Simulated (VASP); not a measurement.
# Co (P6_3/mmc) in VASP: single point with PBE

Aim: the single point of Co with PBE.

Program: VASP 6.6.1. These are calculated values, not measurements. Logs are shortened: lines on timing, memory, paths and dates and some standing lists are left out, and cuts for length are marked.

### 1 The cell of the first run

It takes space group P6_3/mmc (No. 194, hexagonal). The conventional cell has a = 2.493 Å, b = 2.493 Å, c = 4.037 Å, α = 90.00°, β = 90.00°, γ = 120.00°. Co (site symmetry -6m2) has 12 Co at 2.48 to 2.49 Å within 3.3 Å.

### 2 Single point, PBE, collinear spin, ferromagnetic start

Input file INCAR:

```
SYSTEM = Co
  ALGO = Normal
  EDIFF = 1E-6
  ENCUT = 600
  GGA = PE
  GGA_COMPAT = .FALSE.
  ISIF = 2
  ISMEAR = -1
  ISPIN = 2
  LASPH = .TRUE.
  LCHARG = .FALSE.
  LMAXMIX = 4
  LORBIT = 11
  LREAL = .FALSE.
  LWAVE = .FALSE.
  MAGMOM = 1.7 1.7
  NBANDS = 20
  NELM = 200
  PREC = Accurate
  SIGMA = 0.1
```

Input file KPOINTS:

```
k-points
0
G
  20 20 11
  0 0 0
```

Input file POSCAR:

```
Co
1.0
    2.4930396239      0.0000000000      0.0000000000
   -1.2465198119      2.1590356469      0.0000000000
    0.0000000000      0.0000000000      4.0369291579
Co
2
Direct
    0.3333333333      0.6666666667      0.2500000000
    0.6666666667      0.3333333333      0.7500000000
```

Potentials or basis: VASP PAW PBE potentials, release 64 (Co).

On the command line:

```
$ cat potpaw_PBE.64/Co/POTCAR > POTCAR
$ mpirun -np 1 vasp_std > vasp.out
```

OUTCAR:

```text
SYSTEM = Co
   EDIFF = 1E-6
   ENCUT = 600
   GGA = PE
   ISIF = 2
   ISMEAR = -1
   ISPIN = 2
   LASPH = .TRUE.
   LORBIT = 11
   LREAL = .FALSE.
   NELM = 200
   PREC = Accurate

 ion  position               nearest neighbor table
   1  0.333  0.667  0.250-   2 2.48   2 2.48   2 2.48   2 2.48   2 2.48   2 2.48
   2  0.667  0.333  0.750-   1 2.48   1 2.48   1 2.48   1 2.48   1 2.48   1 2.48

  LATTYP: Found a hexagonal cell.
 ALAT       =     2.4930396239
 C/A-ratio  =     1.6192799822

  Lattice vectors:

 A1 = (   2.4930396239,   0.0000000000,   0.0000000000)
 A2 = (  -1.2465198119,   2.1590356469,   0.0000000000)
 A3 = (   0.0000000000,   0.0000000000,   4.0369291579)

Analysis of symmetry for initial positions (statically):
=====================================================================
 Subroutine PRICEL returns:
 Original cell was already a primitive cell.

 Routine SETGRP: Setting up the symmetry group for a
 hexagonal supercell.

 Subroutine GETGRP returns: Found 24 space group operations
 (whereof 12 operations were pure point group operations)
 out of a pool of 24 trial point group operations.

The static configuration has the point symmetry D_3d.
 The point group associated with its full space group is D_6h.

Analysis of symmetry for dynamics (positions and initial velocities):
=====================================================================
 Subroutine PRICEL returns:
 Original cell was already a primitive cell.

 Routine SETGRP: Setting up the symmetry group for a
 hexagonal supercell.

 Subroutine GETGRP returns: Found 24 space group operations
 (whereof 12 operations were pure point group operations)
 out of a pool of 24 trial point group operations.

The dynamic configuration has the point symmetry D_3d.
 The point group associated with its full space group is D_6h.

Analysis of structural, dynamic, and magnetic symmetry:
=====================================================================
 Subroutine PRICEL returns:
 Original cell was already a primitive cell.

 Routine SETGRP: Setting up the symmetry group for a
 hexagonal supercell.

 Subroutine GETGRP returns: Found 24 space group operations
 (whereof 12 operations were pure point group operations)
 out of a pool of 24 trial point group operations.

The overall configuration has the point symmetry D_3d.
 The point group associated with its full space group is D_6h.

 Subroutine INISYM returns: Found 24 space group operations
[... 117 lines left out ...]
     AMIX_MAG =   1.60;   BMIX_MAG =  1.00
  volume/ion in A,a.u.               =      10.86        73.32
  Fermi-wavevector in a.u.,A,eV,Ry     =   1.537514  2.905479 32.163465  2.363948
  Thomas-Fermi vector in A             =   2.644012
   LORBIT       =     11    0 simple, 1 ext, 2 COOP (PROOUT), +10 PAW based schemes
   GGA     = PE    functional components
   LHFCALC =     F    Hartree Fock is set to
   AEXX    =    0.0000 exact exchange contribution
   IVDW    =     0    specifies the selected vdW correction
   LEPSILON=     F    determine dielectric tensor
   LRPA    =     F    only Hartree local field effects (RPA)
 spin polarized calculation
  energy-cutoff  :      600.00
  volume of cell :       21.73
 maximum number of plane-waves:       750
 NGX is ok and might be reduce to    20

 number of electron      17.9999995 magnetization       3.1977128

 Free energy of the ion-electron system (eV)
  ---------------------------------------------------
  ext. energy  EPLUGINS =         0.00000000
  ---------------------------------------------------
  free energy    TOTEN  =       -14.10054208 eV

  energy without entropy =      -14.04009610  energy(sigma->0) =      -14.07031909

 E-fermi :  10.2370     XC(G=0): -13.3955

 val. band max:       10.2330196331   @ k =   0.1000   0.0500   0.1818
 cond. band min:      10.2406563296   @ k =   0.2000   0.1000   0.2727
 fundamental gap:      0.0076366966
 Fermi energy:        10.2370194450

 spin component 1

 k-point     1 :       0.0000    0.0000    0.0000
  band No.  band energies     occupation
      1       1.3378      1.00000
      2       5.1200      1.00000
      3       7.6308      1.00000
      4       7.6575      1.00000
      5       7.6575      1.00000
      6       7.9668      1.00000
[... 541 lines left out ...]
     19      34.4984      0.00000
     20      35.4859      0.00000

 [... further k-points ...]

 spin component 2

 k-point     1 :       0.0000    0.0000    0.0000
  band No.  band energies     occupation
      1       1.3304      1.00000
      2       6.0517      1.00000
      3       9.2460      0.99995
      4       9.2822      0.99993
      5       9.2822      0.99993
      6       9.6447      0.99733
[... 541 lines left out ...]
     19      34.7995      0.00000
     20      35.8447      0.00000

 [... further k-points ...]

------------------------ aborting loop because EDIFF is reached ----------------------------------------

  FORCE on cell =-STRESS in cart. coord.  units (eV):
  Direction    XX          YY          ZZ          XY          YZ          ZX
  --------------------------------------------------------------------------------------
  -------------------------------------------------------------------------------------
  Total       -0.1031728     -0.1031728     -0.1215697     -0.0000000     -0.0000000      0.0000000
  in kB       -7.6073888     -7.6073888     -8.9638768     -0.0000000     -0.0000000      0.0000000
  external PRESSURE =      -8.0595515 kB  Pullay stress =       0.0000000 kB

 VOLUME and BASIS-vectors are now :
 -----------------------------------------------------------------------------
  energy-cutoff  :      600.00
  volume of cell :       21.73
      direct lattice vectors                 reciprocal lattice vectors
     2.493039624  0.000000000  0.000000000     0.401116769  0.231584875  0.000000000
    -1.246519812  2.159035647  0.000000000     0.000000000  0.463169750  0.000000000
     0.000000000  0.000000000  4.036929158     0.000000000  0.000000000  0.247713041

 POSITION                                       TOTAL-FORCE (eV/Angst)
 -----------------------------------------------------------------------------------
     -0.00000      1.43936      1.00923         0.000000     -0.000000      0.000000
      1.24652      0.71968      3.02770        -0.000000      0.000000      0.000000
 -----------------------------------------------------------------------------------
    total drift:                                0.000000     -0.000000     -0.000000

  FREE ENERGIE OF THE ION-ELECTRON SYSTEM (eV)
  ---------------------------------------------------
  free  energy   TOTEN  =       -14.1005420829 eV

  energy  without entropy=      -14.0400961026  energy(sigma->0) =      -14.07031909

 total charge

# of ion       s       p       d       tot
------------------------------------------
    1        0.488   0.519   7.263   8.270
    2        0.488   0.519   7.263   8.270
--------------------------------------------------
tot          0.976   1.039  14.526  16.541

 magnetization (x)

# of ion       s       p       d       tot
------------------------------------------
    1       -0.015  -0.054   1.689   1.620
    2       -0.015  -0.054   1.689   1.620
--------------------------------------------------
tot         -0.030  -0.108   3.378   3.239
```

stdout:

```text
POSCAR found type information on POSCAR Co
 POSCAR found :  1 types and       2 ions
 scaLAPACK will be used
 LDA part: xc-table for (Slater+PW92), standard interpolation
 POSCAR, INCAR and KPOINTS ok, starting setup
 FFT: planning ... GRIDC
 FFT: planning ... GRID_SOFT
 FFT: planning ... GRID
 WAVECAR not read
 entering main loop
```

It took 2.7 min on 1 thread of Oxide Virtual Turin-like, shared host; peak memory 0.26 GiB.

Results:

```
Free energy                                           : -14.1005 eV
Pressure                                              : -0.8 GPa
Net moment                                            : 3.20 μB per cell
Site moments                                          : Co +1.62 μB
Valence electrons inside the program's atomic spheres : Co 8.27
```

Stress tensor (GPa, compression positive):
```
-0.76  0.00  0.00
 0.00 -0.76  0.00
 0.00  0.00 -0.90
```
